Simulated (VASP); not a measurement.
## SnH2: relaxation of cell and atoms with PBE

Crystal: SnH2.

```
Sn H
1.0
     0.00000    2.14620    2.14620
     2.14620    0.00000    2.14620
     2.14620    2.14620    0.00000
Sn H
1 2
Direct
  0.00000 0.00000 0.00000
  0.25000 0.25000 0.25000
  0.75000 0.75000 0.75000
```

* Program: VASP 6.6.1
* Task: relaxation of cell and atoms
* Functional: PBE
* Potentials or basis: VASP PAW PBE potentials, release 64 (Sn_d, H)
* Cutoff: 500 eV
* k mesh: 10 × 10 × 10
* Occupations: fermi-dirac, width 0.02 eV
* Spin: no spin polarisation
* Dipole correction: no
* Further INCAR settings: ALGO = Normal; EDIFF = 1e-07; IBRION = 2; EDIFFG = -0.005; NSW = 80; ISIF = 3

| Property | Result |
| --- | --- |
| Relaxed volume | 12.59 Å³/atom |
| Relaxed cell | a = 3.766 Å, b = 3.766 Å, c = 3.766 Å, α = 60.00°, β = 60.00°, γ = 60.00° |
| Space group after relaxing (to 0.1 Å) | Fm-3m (No. 225) |
| Energy gained by relaxing | 1310.7 meV/atom |
| Ionic steps | 21 |
| Pressure after relaxing | 0.0 GPa |
| Band gap on the k mesh | zero (bands 8 and 9 overlap by 5.32 eV) |

Step by step:
```tsv
step	energy change (eV)	largest force (eV/Å)	pressure (GPa)	volume (Å³)
1	0.0000	0.0000	125.32	19.77
2	-3.9302	0.0000	-0.84	38.49
3	-3.9272	0.0000	1.61	36.73
4	-3.9320	0.0000	-0.09	37.86
5	-3.9316	0.0000	0.45	37.42
6	-3.9316	0.0000	0.45	37.42
7	-3.9316	0.0000	0.44	37.43
8	-3.9316	0.0000	0.44	37.43
9	-3.9316	0.0000	0.44	37.43
10	-3.9316	0.0000	0.44	37.43
11	-3.9316	0.0000	0.44	37.43
12	-3.9316	0.0000	0.44	37.43
13	-3.9316	0.0000	0.44	37.43
14	-3.9316	0.0000	0.44	37.43
15	-3.9316	0.0000	0.43	37.43
16	-3.9316	0.0000	0.42	37.44
17	-3.9316	0.0000	0.42	37.45
18	-3.9317	0.0000	0.38	37.47
19	-3.9318	0.0000	0.33	37.51
20	-3.9319	0.0000	0.22	37.60
21	-3.9320	0.0000	0.01	37.77
```

Final structure:
```
CELL_PARAMETERS angstrom
0.00000 2.66312 2.66312
2.66312 0.00000 2.66312
2.66312 2.66312 0.00000
ATOMIC_POSITIONS crystal
Sn 0.00000 0.00000 0.00000
H 0.25000 0.25000 0.25000
H 0.75000 0.75000 0.75000
```

Levels at points of the mesh, in eV from the Fermi level:
```
           k point  band 4  band 5  band 6  band 7  band 8  band 9  band 10  band 11  band 12
(0.00, 0.00, 0.00)  -21.81  -21.81  -11.57   -1.01    4.48    4.48     4.48     5.06     7.95
(0.50, 0.00, 0.00)  -21.78  -21.78   -8.36   -6.63    0.50    2.93     2.93     3.90     7.65
(0.50, 0.50, 0.00)  -21.77  -21.77   -6.77   -6.18   -2.65    0.38     0.38     3.86     9.56
```

Run time: 120 s on 1 thread of Intel Xeon 8481C (shared host), peak memory 0.15 GiB.

Caveat: the volume moved by over 15 % at a fixed basis, so the end points are rough; the structure was generated, so it needn't be the stable form of SnH2; spin-orbit coupling is left out, which moves the levels of the heavy elements.
